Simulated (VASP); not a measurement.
SmSb, 2 atoms in the cell. It takes space group Fm-3m (No. 225, cubic). Conventional cell: a = 6.268 Å, b = 6.268 Å, c = 6.268 Å, α = 90.00°, β = 90.00°, γ = 90.00°. Sm (site symmetry m-3m) has 6 Sb at 3.13 Å within 4.1 Å. Within 4.1 Å of Sb (site symmetry m-3m) lie 6 Sm at 3.13 Å. 

```yaml
Program: VASP 6.6.1
Task: single point
Functional: PBE
Potentials_or_basis: VASP PAW PBE potentials, release 64 (Sm, Sb)
Cutoff: 520 eV
k_mesh: 10 × 10 × 10
Occupations: tetrahedron
Spin: collinear spin, ferromagnetic start
Starting_moments: "[5.0, 0.0] μB"
Dipole_correction: no
Further_INCAR_settings: ALGO = Fast; EDIFF = 1e-06; NBANDS = 22
```

Potentials or basis: VASP PAW PBE potentials, release 64 (Sm, Sb).

The run is started by

```sh
$ cat potpaw_PBE.64/Sm/POTCAR potpaw_PBE.64/Sb/POTCAR > POTCAR
$ mpirun -np 1 vasp_std > vasp.out
```

Hardware: 1 thread of Intel(R) Xeon(R) Platinum 8488C (Sapphire Rapids), with other jobs on the host.

Q: Estimate the wall time of this run.

A: Run time: 9.5 min on 1 thread of Intel(R) Xeon(R) Platinum 8488C (Sapphire Rapids), on a shared host, peak memory 0.33 GiB. Counts: scf iterations 54, k points 47.
